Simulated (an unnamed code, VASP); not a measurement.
**SnO2 in VASP and in the unnamed code**

```xyz
3
Lattice="2.9396 0.0000 0.0000 -1.4698 2.5458 0.0000 0.0000 0.0000 28.8864" Properties=species:S:1:pos:R:3 pbc="T T T"
Sn    0.0000    1.6972    9.0000
O     1.4698    0.8486   10.2244
O     1.4698    0.8486    7.7756
```

Change from the starting cell: hydrostatic strain -4.0%.

Alike in both runs: task single point; functional r2SCAN; k mesh 12 × 12 × 1; no spin polarisation.

```csv
,VASP,unnamed code
version,VASP 6.6.1,unnamed code
potentials or method,"VASP PAW PBE potentials, release 64 (Sn_d, O)","plane waves, PAW"
plane-wave cutoff (eV),520,500
occupations,"gaussian, width 0.01 eV",fixed
valence electrons in the cell,26,26
```

```tsv
	VASP	unnamed code	unnamed code less VASP
gap on the k mesh at the Fermi level (eV)	1.63	1.66	+0.023
rms of the force components (eV/Å)	0.067	0.000	-0.0668
```

VASP's potentials were made for PBE, not for r2SCAN. Atom by atom the forces differ by 0.067 eV/Å (rms over components). The unnamed code's warnings: xc potential rough in thin density.

How long it took:

- unnamed code: 7 s of wall time on 4 threads of an Arm Neoverse V2, started by `dft run input.yaml --threads 4 --pin off --max-ram 5529MiB --backend cpu --events-out ev --progress --plain --runs-dir out`.

Each time is that of a single run on a host shared with other jobs, which can slow it. A run may also have computed things that aren't shown. The unnamed code was a development build. These times show the scale of the cost.
